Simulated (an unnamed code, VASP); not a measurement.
InSb: VASP beside the unnamed code

```
In Sb
1.0
     3.86477    0.00000    0.00000
     0.00000    3.75054    0.00000
     0.00000    0.00000    3.80765
In Sb
1 1
Direct
  0.00000 0.00000 0.00000
  0.50000 0.50000 0.50000
```

Change from the starting cell: strain +0.0150 x Voigt [1, -1, 0, 0, 0, 0], atoms carried along.

Alike in both runs: task single point; functional PBE; dispersion D3(BJ); k mesh 12 × 12 × 12; occupations gaussian, width 0.15 eV; no spin polarisation.

```csv
,VASP,unnamed code
version,VASP 6.6.1,unnamed code
potentials or method,"VASP PAW PBE potentials, release 64 (In_d, Sb)","scalar-relativistic, plane waves, PAW"
plane-wave cutoff (eV),520,420
valence electrons in the cell,18,28
```

```csv
,VASP,unnamed code,unnamed code less VASP
gap on the k mesh at the Fermi level (eV),none,none,-
pressure (GPa),-2.6,-2.5,+0.08
"traceless stress, the component that is largest in VASP (GPa)",-0.15,-0.15,0.000
```

A gap of «none» marks a metal or a gap that the smearing closes. VASP's potentials hold 18 valence electrons a cell and the unnamed code's 28, so a difference there can come from the potentials and not from the codes.

Neither program's run includes spin-orbit coupling.

How long it took:

|  | VASP | unnamed code |
| --- | --- | --- |
| wall time | not given | 31 s |
| run on | 1 core | 1 thread |
| processor | Intel Xeon Platinum 8259CL (Skylake/Cascade Lake) | Intel Xeon at 2.7 GHz |
| launch command | `mpirun -np 1 vasp_std > vasp.out` | `dft run input.yaml --threads 1 --pin off --max-ram 2560MiB --backend cpu --events-out ev --progress --plain --runs-dir out` |

Each run was timed once on a shared host, so it is rough. A run may also have computed things that aren't shown. The unnamed code was a development build.
